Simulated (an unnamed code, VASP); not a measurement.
## SiB: VASP beside the unnamed code

```xyz
2
Lattice="2.4948 0.0000 0.0000 -1.2474 2.1605 0.0000 0.0000 0.0000 4.2015" Properties=species:S:1:pos:R:3 pbc="T T T"
Si    0.0000    0.0000    0.9345
B     0.0000    0.0000    3.0352
```

Alike in both runs: functional PBE; k mesh 9 × 9 × 4; occupations gaussian, width 0.2 eV; no spin polarisation.

The unnamed code relaxed the structure, and its values are those at the end. VASP's run is a single point on that final structure, the one shown.

|  | VASP | unnamed code |
| --- | --- | --- |
| version | VASP 6.6.1 | unnamed code |
| potentials or method | VASP PAW PBE potentials, release 64 (Si, B) | scalar-relativistic, plane waves, PAW |
| plane-wave cutoff (eV) | 500 | 420 |
| valence electrons in the cell | 7 | 7 |

|  | VASP | unnamed code | unnamed code less VASP |
| --- | --- | --- | --- |
| gap on the k mesh at the Fermi level (eV) | none | none | - |
| pressure (GPa) | -0.3 | -0.3 | +0.05 |

A gap of «none» marks a metal or a gap that the smearing closes.

The k mesh is coarse, so the values compare programs but aren't converged.

Run times:

|  | VASP | unnamed code |
| --- | --- | --- |
| wall time | not given | 9 s |
| run on | 1 core | 1 thread |
| processor | Intel Xeon 8259CL | Intel Xeon Platinum 8375C (Ice Lake) |
| launch command | `mpirun -np 1 vasp_std > vasp.out` | `dft run input.yaml --threads 1 --pin off --max-ram 2560MiB --backend cpu --events-out ev --progress --plain --runs-dir out` |

Each run was timed once on a shared host, so it is rough. The unnamed code's time covers its whole relaxation, of 9 steps. The unnamed code was a development build. These times show the scale of the cost.
